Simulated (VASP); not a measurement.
Write the native input for VASP 6.6.1 that does the following.

| Item | Value |
| --- | --- |
| Task | single point |
| Functional | PBE |
| Dispersion | D3(BJ) |
| Potentials or basis | VASP PAW PBE potentials, release 64 (Te, Mo_sv) |
| Cutoff | 400 eV |
| k mesh | 12 × 12 × 1 |
| Occupations | gaussian, width 0.05 eV |
| Spin | no spin polarisation |
| Dipole correction | yes |
| Further INCAR settings | ALGO = Normal; EDIFF = 1e-06; NBANDS = 20; NELMDL = -8 |

The structure of Te2Mo lies in POSCAR:

```
Te2Mo
1.0
    3.5032315991      0.0000000000      0.0000000000
   -1.7516157996      3.0338875602      0.0000000000
    0.0000000000      0.0000000000     21.5789737512
Te Mo
2 1
Direct
    0.3333333333      0.6666666667      0.4157882871
    0.3333333333      0.6666666667      0.5841963885
    0.0000000000      0.0000000000      0.4999933443
```

The input as run:

INCAR

```
SYSTEM = Te2Mo
  PREC = Accurate
  ENCUT = 400
  EDIFF = 1E-6
  ISMEAR = 0
  SIGMA = 0.05
  LREAL = .False.
  LASPH = .True.
  NELM = 120
  ALGO = Normal
  ISIF = 2
  LWAVE = .False.
  LCHARG = .False.
  LDIPOL = .True.
  IDIPOL = 3
  DIPOL = 0.5 0.5 0.500
  GGA = PE
  IVDW = 12
  NBANDS = 20
  GGA_COMPAT = .False.
  NELMDL = -8
```

KPOINTS

```
Automatic mesh
0
Gamma
  12 12 1
  0 0 0
```

Potentials or basis: VASP PAW PBE potentials, release 64 (Te, Mo_sv).

The run is started by

```console
$ cat potpaw_PBE.64/Te/POTCAR potpaw_PBE.64/Mo_sv/POTCAR > POTCAR
$ mpirun -np 1 vasp_std > vasp.out
```

It gave:

```
Largest force              : 0.017 eV/Å
Band gap on the k mesh     : 1.19 eV
Dispersion energy per atom : -0.401 eV
```

Caveat: spin-orbit coupling is left out, which moves the levels of the heavy elements.

Run time: 100 s on 1 thread of Intel Xeon 8481C, with other jobs on the host, peak memory 0.29 GiB.
